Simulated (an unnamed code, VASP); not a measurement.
# Two plane-wave programs on C

INCAR

```
PREC = Accurate ; ENCUT = 1300
EDIFF = 1E-7 ; ISMEAR = -1
SIGMA = 0.05 ; LREAL = F
LASPH = T ; NELM = 120
ALGO = Normal ; ISIF = 3
LWAVE = F ; LCHARG = F
GGA = PE ; IBRION = 2
NSW = 80 ; EDIFFG = -0.01
GGA_COMPAT = F ; NELMIN = 4
```

The input KPOINTS:

```
Automatic mesh
0
Gamma
  8 8 3
```

Contents of POSCAR:

```
C
1.0
    2.4640014744      0.0000000000      0.0000000000
   -1.2320007372      2.1338878718      0.0000000000
    0.0000000000      0.0000000000      6.7110000000
C
4
Direct
    0.0000000000      0.0000000000      0.2500000000
    0.0000000000      0.0000000000      0.7500000000
    0.3333333333      0.6666666667      0.2500000000
    0.6666666667      0.3333333333      0.7500000000
```

Input for the unnamed code:

```yaml
crystal:
  lattice:
    - [2.4640014744, 0.0, 0.0]
    - [-1.2320007372, 2.1338878718, 0.0]
    - [0.0, 0.0, 6.711]
  atoms:
    - { symbol: C, position: [0.0, 0.0, 0.25] }
    - { symbol: C, position: [0.0, 0.0, 0.75] }
    - { symbol: C, position: [0.3333333333, 0.6666666667, 0.25] }
    - { symbol: C, position: [0.6666666667, 0.3333333333, 0.75] }
hamiltonian:
  xc: pbe
  pseudopotentials:
    kind: paw
    paw:
      C: "pseudopotentials/C.paw"
basis:
  ecutwfc: 420
  fft_grid_basis: typed
kpoints:
  mp_grid: { grid: [8, 8, 3], shift: [0, 0, 0] }
magnetization:
  spin_polarized: false
scf:
  occupations: { method: fermi_dirac, width: 0.05 }
relax:
  max_steps: 60
  f_tol: 0.01
  cell: {}
```

Alike in both runs: task relaxation of cell and atoms; functional PBE; k mesh 8 × 8 × 3; occupations fermi-dirac, width 0.05 eV; no spin polarisation.

```csv
,VASP,unnamed code
version,VASP 6.6.1,unnamed code
potentials or method,"VASP PAW PBE potentials, release 64 (C_h)","plane waves (420 eV) with PAW, scalar-relativistic"
plane-wave cutoff (eV),1300,420
valence electrons in the cell,16,16
```

```csv
,VASP,unnamed code,unnamed code less VASP
relaxed volume (Å³/atom),10.71,11.23,+0.525
relaxed length of the cell vector where the two differ most in proportion (Å),8.131,8.527,+0.3957
```

Noted on VASP's run: the volume moved by over 15 %.
